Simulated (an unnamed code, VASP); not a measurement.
## Two plane-wave programs on Au

POSCAR

```
Au
1.0
    2.5819497598      0.0000000000      0.0000000000
   -1.2909748799      2.2360340833      0.0000000000
    0.0000000000      0.0000000000      4.2138186559
Au
2
Direct
    0.3333333333      0.6666666667      0.2500000000
    0.6666666667      0.3333333333      0.7500000000
```

File INCAR.step1:

```
PREC = Accurate
ENCUT = 600
ISMEAR = 0
SIGMA = 0.1
LREAL = F
LASPH = T
NELM = 80
GGA = PE
ALGO = Normal
EDIFF = 1E-4
LWAVE = T
LCHARG = F
```

File INCAR.step2:

```
PREC = Accurate
ENCUT = 600
EDIFF = 1E-6
ISMEAR = 0
SIGMA = 0.1
LREAL = F
LASPH = T
NELM = 80
ALGO = Normal
ISIF = 3
LWAVE = F
LCHARG = F
METAGGA = R2SCAN
LMIXTAU = T
IBRION = 2
NSW = 80
EDIFFG = -0.05
ISTART = 1
```

The input KPOINTS:

```
regular mesh
0
Gamma
  12 12 6
```

Input for the unnamed code:

```yaml
crystal:
  lattice:
    - [2.5819497598, 0.0, 0.0]
    - [-1.2909748799, 2.2360340833, 0.0]
    - [0.0, 0.0, 4.2138186559]
  atoms:
    - { symbol: Au, position: [0.3333333333, 0.6666666667, 0.25] }
    - { symbol: Au, position: [0.6666666667, 0.3333333333, 0.75] }
basis:
  ecutwfc: 500
kpoints:
  mp_grid: { grid: [12, 12, 6] }
hamiltonian:
  xc: r2scan
scf:
  occupations: { method: gaussian, width: 0.1 }
output:
  forces: true
  stress: true
  eigenvalues: true
relax:
  adjacent_minimum: "off"
  f_tol: 0.05
  max_steps: 60
  cell: { stress_tol: 0.5 }
```

Alike in both runs: task relaxation of cell and atoms; functional r2SCAN; k mesh 12 × 12 × 6; occupations gaussian, width 0.1 eV; no spin polarisation.

|  | VASP | unnamed code |
| --- | --- | --- |
| version | VASP 6.6.1 | unnamed code |
| potentials or method | VASP PAW PBE potentials, release 64 (Au) | scalar-relativistic, plane waves, PAW |
| plane-wave cutoff (eV) | 600 | 500 |
| valence electrons in the cell | 22 | 38 |

```tsv
	VASP	unnamed code	unnamed code less VASP
gap on the k mesh at the Fermi level, each at its own relaxed structure (eV)	none	none	-
relaxed volume (Å³/atom)	17.66	17.63	-0.037
relaxed length of the cell vector where the two differ most in proportion (Å)	4.892	4.910	+0.0181
```

VASP's potentials were made for PBE, not for r2SCAN. A gap of «none» marks a metal or a gap that the smearing closes. VASP's potentials hold 22 valence electrons a cell and the unnamed code's 38, so a difference there can come from the potentials and not from the codes.

Neither program's run includes spin-orbit coupling. Noted on VASP's run: the volume moved by over 15 %.

Time and hardware:

- unnamed code: 46 s of wall time on 1 thread of an AMD EPYC 7R43 (Zen 3), started by `dft run input.yaml --threads 1 --pin off --max-ram 2560MiB --backend cpu --events-out ev --progress --plain --runs-dir out`.

Each run was timed once on a shared host, so it is rough. The unnamed code's time covers its whole relaxation, of 10 steps. The unnamed code was a development build.
